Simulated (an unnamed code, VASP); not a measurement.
**InGa2As3: VASP beside the unnamed code**

```
CELL_PARAMETERS angstrom
3.98474 0.00000 0.00000
-1.99237 3.45089 0.00000
0.00000 0.00000 9.76058
ATOMIC_POSITIONS crystal
In 0.33333 0.66667 0.66667
Ga 0.00000 0.00000 0.00000
Ga 0.66667 0.33333 0.33333
As 0.00000 0.00000 0.25000
As 0.66667 0.33333 0.58333
As 0.33333 0.66667 0.91667
```

Alike in both runs: task relaxation of cell and atoms; functional PBE; k mesh 6 × 6 × 2; occupations gaussian, width 0.1 eV; no spin polarisation.

|  | VASP | unnamed code |
| --- | --- | --- |
| version | VASP 6.6.1 | unnamed code |
| potentials or method | VASP PAW PBE potentials, release 64 (In_d, Ga_d, As), cutoff 600 eV | scalar-relativistic, plane waves, PAW |
| valence electrons in the cell | 54 | 84 |

```csv
,VASP,unnamed code,unnamed code less VASP
"gap on the k mesh at the Fermi level, each at its own relaxed structure (eV)",none,none,-
relaxed volume (Å³/atom),25.75,25.73,-0.028
relaxed cell length with the largest relative difference (Å),4.175,4.171,-0.0037
```

A gap of «none» marks a metal or a gap that the smearing closes. VASP's potentials hold 54 valence electrons a cell and the unnamed code's 84, so a difference there can come from the potentials and not from the codes.

Noted on VASP's run: the volume moved by over 15 %.

How long it took:

|  | VASP | unnamed code |
| --- | --- | --- |
| wall time | not given | 54 s |
| run on | 1 core | 1 thread |
| processor | Intel Xeon 6975P-C (Granite Rapids) | Arm Neoverse V2 |
| launch command | `mpirun -np 1 vasp_std > vasp.out` | `dft run input.yaml --threads 1 --pin off --max-ram 2560MiB --backend cpu --events-out ev --progress --plain --runs-dir out` |

Each run was timed once on a host shared with other jobs, which can slow it. The unnamed code's time covers its whole relaxation, of 5 steps. The unnamed code was a development build. These times show the scale of the cost.
